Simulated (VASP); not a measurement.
A run of VASP 6.6.1 is set up as follows.

File INCAR:

```
SYSTEM = GaP
ALGO = Normal ; EDIFF = 1E-6
ENCUT = 500 ; GGA = PE
GGA_COMPAT = .False. ; ISIF = 2
ISMEAR = 0 ; LASPH = .True.
LCHARG = .False. ; LREAL = .False.
LWAVE = .False. ; NBANDS = 16
NELM = 120 ; PREC = Accurate
SIGMA = 0.01
```

Contents of KPOINTS:

```
k-points
0
Gamma
  4 4 4
  0 0 0
```

POSCAR

```
GaP
1.0
    0.0000000000      2.7252500000      2.7252500000
    2.7252500000      0.0000000000      2.7252500000
    2.7252500000      2.7252500000      0.0000000000
Ga P
1 1
Direct
    0.0000000000      0.0000000000      0.0000000000
    0.7500000000      0.7500000000      0.7500000000
```

Potentials or basis: VASP PAW PBE potentials, release 64 (Ga_d, P).

Launch:

```sh
$ cat potpaw_PBE.64/Ga_d/POTCAR potpaw_PBE.64/P/POTCAR > POTCAR
$ mpirun -np 1 vasp_std > vasp.out
```

(1) Estimate the band gap on the k mesh.

(2) Estimate the pressure.

## Answers

(1) 1.63 eV (least direct gap 1.82 eV).

(2) 2.8 GPa.

Caveat: the k points lie up to 0.50 Å⁻¹ apart.

Timing: the PBE single point behind this (2 atoms in its input) took 5.2 s (wall time) on one MPI rank of Intel Xeon Platinum 8375C (Ice Lake). The host was shared, so the time is rough.
